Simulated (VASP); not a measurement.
Input of a VASP 6.6.1 run:

INCAR

```
SYSTEM = Cu3N
  PREC = Accurate
  ENCUT = 600
  EDIFF = 1E-7
  ISMEAR = -1
  SIGMA = 0.05
  LREAL = .False.
  LASPH = .True.
  NELM = 120
  ALGO = Normal
  ISIF = 3
  LWAVE = .False.
  LCHARG = .False.
  GGA = PE
  IBRION = 2
  NSW = 60
  EDIFFG = -0.01
  PSTRESS = 50.0
  GGA_COMPAT = .False.
  NELMIN = 4
```

File KPOINTS:

```
Automatic mesh
0
Gamma
  5 5 5
  0 0 0
```

The input POSCAR:

```
Cu3N
1.0
    3.8070000000      0.0000000000      0.0000000000
    0.0000000000      3.8070000000      0.0000000000
    0.0000000000      0.0000000000      3.8070000000
Cu N
3 1
Direct
    0.0000000000      0.0000000000      0.5000000000
    0.0000000000      0.5000000000      0.0000000000
    0.5000000000      0.0000000000      0.0000000000
    0.0000000000      0.0000000000      0.0000000000
```

Potentials or basis: VASP PAW PBE potentials, release 64 (Cu, N).

Launch:

```console
$ cat potpaw_PBE.64/Cu/POTCAR potpaw_PBE.64/N/POTCAR > POTCAR
$ mpirun -np 1 vasp_std > vasp.out
```

Q: What does it give for the relaxed cell?

A: a = 3.781 Å, b = 3.781 Å, c = 3.781 Å, α = 90.00°, β = 90.00°, γ = 90.00°.

Q: Predict the relaxed volume.

A: 13.51 Å³/atom.

Q: Predict the space group after relaxing (to 0.1 Å).

A: Pm-3m (No. 221).

Q: Estimate the band gap on the k mesh.

A: 1.45 eV (least direct gap 1.78 eV).

Final structure:
```cif
data_structure
_symmetry_space_group_name_H-M 'P 1'
_symmetry_Int_Tables_number 1
_cell_length_a 3.7808
_cell_length_b 3.7808
_cell_length_c 3.7808
_cell_angle_alpha 90.000
_cell_angle_beta 90.000
_cell_angle_gamma 90.000
_cell_volume 54.04
loop_
_atom_site_label
_atom_site_type_symbol
_atom_site_fract_x
_atom_site_fract_y
_atom_site_fract_z
_atom_site_occupancy
Cu1 Cu 0.00000 0.00000 0.50000 1
Cu2 Cu 0.00000 0.50000 0.00000 1
Cu3 Cu 0.50000 0.00000 0.00000 1
N1 N 0.00000 0.00000 0.00000 1
```

Caveat: the cell is relaxed towards a set pressure, so the run minimises the enthalpy, not the energy; an odd mesh through Γ misses points on the zone boundary, where band edges can lie.

The PBE cell relaxation behind this (4 atoms in its input) took 93 s on one MPI rank of Intel Xeon 8259CL. The host was shared with other jobs, which can slow a run.
